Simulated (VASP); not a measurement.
# Al in VASP: notebook, part 2 of 2

VASP 6.6.1.

## (4) Single point, PBEsol (strain +0.025 along x and y, +0.000 along z)

Input file INCAR:

```
SYSTEM = Al
PREC = Accurate
ENCUT = 500
EDIFF = 1E-6
ISMEAR = 0
SIGMA = 0.15
LREAL = .False.
LASPH = .True.
NELM = 120
ALGO = Normal
ISIF = 2
LWAVE = .False.
LCHARG = .False.
GGA = PS
NBANDS = 8
GGA_COMPAT = .False.
```

Input file KPOINTS:

```
Automatic mesh
0
Gamma
  20 20 20
  0 0 0
```

Input file POSCAR:

```
Al
1.0
    0.0000000000      2.0745795000      2.0239800000
    2.0745795000      0.0000000000      2.0239800000
    2.0745795000      2.0745795000      0.0000000000
Al
1
Direct
    0.0000000000      0.0000000000      0.0000000000
```

Potentials or basis: VASP PAW PBE potentials, release 64 (Al).

Command:

```console
$ cat potpaw_PBE.64/Al/POTCAR > POTCAR
$ mpirun -np 1 vasp_std > vasp.out
```

OUTCAR:

```text
SYSTEM = Al
   PREC = Accurate
   ENCUT = 500
   EDIFF = 1E-6
   ISMEAR = 0
   LREAL = .False.
   LASPH = .True.
   NELM = 120
   ISIF = 2
   GGA = PS

 ion  position               nearest neighbor table
   1  0.000  0.000  0.000-

  LATTYP: Found a body centered tetragonal cell.
 ALAT       =     2.9338984651
 C/A-ratio  =     1.3797205487

  Lattice vectors:

 A1 = (   0.0000000000,  -2.0745795000,  -2.0239800000)
 A2 = (   0.0000000000,   2.0745795000,  -2.0239800000)
 A3 = (   2.0745795000,   0.0000000000,   2.0239800000)

Analysis of symmetry for initial positions (statically):
=====================================================================
 Subroutine PRICEL returns:
 Original cell was already a primitive cell.

 Routine SETGRP: Setting up the symmetry group for a
 body centered tetragonal supercell.

 Subroutine GETGRP returns: Found 16 space group operations
 (whereof 16 operations were pure point group operations)
 out of a pool of 16 trial point group operations.

The static configuration has the point symmetry D_4h.

Analysis of symmetry for dynamics (positions and initial velocities):
=====================================================================
[... 162 lines left out ...]
 Fermi energy:         7.4218614577

 k-point     1 :       0.0000    0.0000    0.0000
  band No.  band energies     occupation
      1      -3.3645      2.00000
      2      19.6182      0.00000
      3      19.6182      0.00000
      4      19.8726      0.00000
      5      20.7415      0.00000
      6      20.8138      0.00000
      7      20.8138      0.00000
      8      23.4971      0.00000
[... 243 lines left out ...]
 k-point    24 :      -0.3500    0.0500    0.0000
  band No.  band energies     occupation
      1       0.1579      2.00000
      2       6.9003      2.00000
      3      16.6838      0.00000
      4      18.3383      0.00000
      5      18.8347      0.00000
      6      20.1086      0.00000
      7      21.6751      0.00000
      8      24.7934      0.00000

 [... further k-points ...]

------------------------ aborting loop because EDIFF is reached ----------------------------------------

  FORCE on cell =-STRESS in cart. coord.  units (eV):
  Direction    XX          YY          ZZ          XY          YZ          ZX
  --------------------------------------------------------------------------------------
  -------------------------------------------------------------------------------------
  Total       -0.5595560     -0.5595560     -0.5227700      0.0000000     -0.0000000     -0.0000000
  in kB      -51.4585713    -51.4585713    -48.0756157      0.0000000     -0.0000000     -0.0000000
  external PRESSURE =     -50.3309194 kB  Pullay stress =       0.0000000 kB

 VOLUME and BASIS-vectors are now :
 -----------------------------------------------------------------------------
  energy-cutoff  :      500.00
  volume of cell :       17.42
      direct lattice vectors                 reciprocal lattice vectors
     0.000000000  2.074579500  2.023980000    -0.241012697  0.241012697  0.247038014
     2.074579500  0.000000000  2.023980000     0.241012697 -0.241012697  0.247038014
     2.074579500  2.074579500  0.000000000     0.241012697  0.241012697 -0.247038014

 POSITION                                       TOTAL-FORCE (eV/Angst)
 -----------------------------------------------------------------------------------
      0.00000      0.00000      0.00000         0.000000      0.000000     -0.000000
 -----------------------------------------------------------------------------------
    total drift:                               -0.000000      0.000000      0.000000

  FREE ENERGIE OF THE ION-ELECTRON SYSTEM (eV)
  ---------------------------------------------------
  free  energy   TOTEN  =        -4.0731076009 eV

  energy  without entropy=       -4.0686303852  energy(sigma->0) =       -4.07086899
```

OSZICAR:

```text
N       E                     dE             d eps       ncg     rms          rms(c)
DAV:   1    -0.281365989303E+01   -0.28137E+01   -0.81025E+02 10384   0.194E+02
DAV:   2    -0.409439042823E+01   -0.12807E+01   -0.12288E+01 14568   0.176E+01
DAV:   3    -0.410084017639E+01   -0.64497E-02   -0.64480E-02 13296   0.138E+00
DAV:   4    -0.410085708135E+01   -0.16905E-04   -0.16905E-04 15944   0.614E-02
DAV:   5    -0.410085712696E+01   -0.45610E-07   -0.44722E-07 13392   0.174E-03    0.130E+00
DAV:   6    -0.408426217325E+01    0.16595E-01   -0.25718E-03 13568   0.209E-01    0.741E-01
DAV:   7    -0.407312372510E+01    0.11138E-01   -0.69450E-03 13240   0.332E-01    0.154E-01
DAV:   8    -0.407310830154E+01    0.15424E-04   -0.20717E-05 14968   0.316E-02    0.406E-03
DAV:   9    -0.407310760088E+01    0.70067E-06   -0.41324E-07 14392   0.271E-03
   1 F= -.40731076E+01 E0= -.40708690E+01  d E =-.447722E-02
```

stdout:

```text
POSCAR found type information on POSCAR Al
 POSCAR found :  1 types and       1 ions
 scaLAPACK will be used
 -----------------------------------------------------------------------------
|                                                                             |
|                                                                             |
|     You enforced a specific xc type in the INCAR file but a different       |
|     I HOPE YOU KNOW WHAT YOU ARE DOING!                                     |
|                                                                             |
 -----------------------------------------------------------------------------

 LDA part: xc-table for (Slater+PW92), standard interpolation
 POSCAR, INCAR and KPOINTS ok, starting setup
 FFT: planning ... GRIDC
 FFT: planning ... GRID_SOFT
 FFT: planning ... GRID
 WAVECAR not read
 entering main loop
```

Run time: 37 s. Hardware: 1 thread of Intel Xeon 8481C, shared host; peak memory 0.19 GiB.

Results:

```
Free energy            : -4.0731 eV
Pressure               : -5.0 GPa
Band gap on the k mesh : zero (an odd number of electrons rules out a gap without spin polarisation)
```

Caveat: the cell differs from its parent crystal (strain +0.025 along x and y, +0.000 along z); the cell stands under tension; the PAW data sets were made with another functional, which shifts forces and pressure a little.

## (5) Single point, PBEsol (strain +0.025 along x and y, +0.025 along z)

Input file INCAR:

```
PREC = Accurate
ENCUT = 500
EDIFF = 1E-6
ISMEAR = 0
SIGMA = 0.15
LREAL = False
LASPH = True
NELM = 120
ALGO = Normal
ISIF = 2
LWAVE = False
LCHARG = False
GGA = PS
NBANDS = 8
GGA_COMPAT = False
```

Input file KPOINTS:

```
Automatic mesh
0
Gamma
  20 20 20
```

Input file POSCAR:

```
Al
1.0
    0.0000000000      2.0745795000      2.0745795000
    2.0745795000      0.0000000000      2.0745795000
    2.0745795000      2.0745795000      0.0000000000
Al
1
Direct
    0.0000000000      0.0000000000      0.0000000000
```

Command:

```console
$ cat potpaw_PBE.64/Al/POTCAR > POTCAR
$ mpirun -np 1 vasp_std > vasp.out
```

It took 14 s on 1 thread of Intel Xeon 8481C, shared host; peak memory 0.15 GiB.

It converged, with:

| Property | Result |
| --- | --- |
| Free energy | -4.0577 eV |
| Pressure | -6.4 GPa |
| Band gap on the k mesh | zero (an odd number of electrons rules out a gap without spin polarisation) |

Levels at points of the mesh, in eV from the Fermi level:
| k point | band 1 | band 2 | band 3 | band 4 | band 5 |
| --- | --- | --- | --- | --- | --- |
| (0.00, 0.00, 0.00) | -10.62 | 12.14 | 12.14 | 12.14 | 13.06 |
| (0.50, 0.00, 0.00) | -4.31 | -4.30 | 10.56 | 10.56 | 11.05 |
| (0.50, 0.50, 0.00) | -2.76 | -1.63 | 5.21 | 5.21 | 5.21 |

Caveat: the cell differs from its parent crystal (strain +0.025 along x and y, +0.025 along z); the cell stands under tension; the PAW data sets were made with another functional, which shifts forces and pressure a little.

## (6) The runs side by side

```csv
cell,gap on the mesh (eV),pressure (GPa)
"a = 2.827, b = 2.827, c = 2.791 Å, angles 60.4, 60.4, 59.2°, 1 atom",none,2.3
"a = 2.863, b = 2.863, c = 2.791 Å, angles 60.8, 60.8, 58.3°, 1 atom",none,0.3
"a = 2.898, b = 2.898, c = 2.934 Å, angles 59.6, 59.6, 60.8°, 1 atom",none,-5.0
"a = 2.934 Å, angles 60.0°, 1 atom",none,-6.4
```

Alike in all rows: task single point; level PBEsol; potentials or basis VASP PAW PBE potentials, release 64 (Al); no spin polarisation; k mesh 20 × 20 × 20; cutoff (eV) 500; smearing gaussian 0.15 eV.

Caveats: the PAW data sets were made with another functional, which shifts forces and pressure a little; the cell stands under tension (at least some runs).

Total energies depend on the potentials used, so only differences within one code and one set of settings carry meaning.
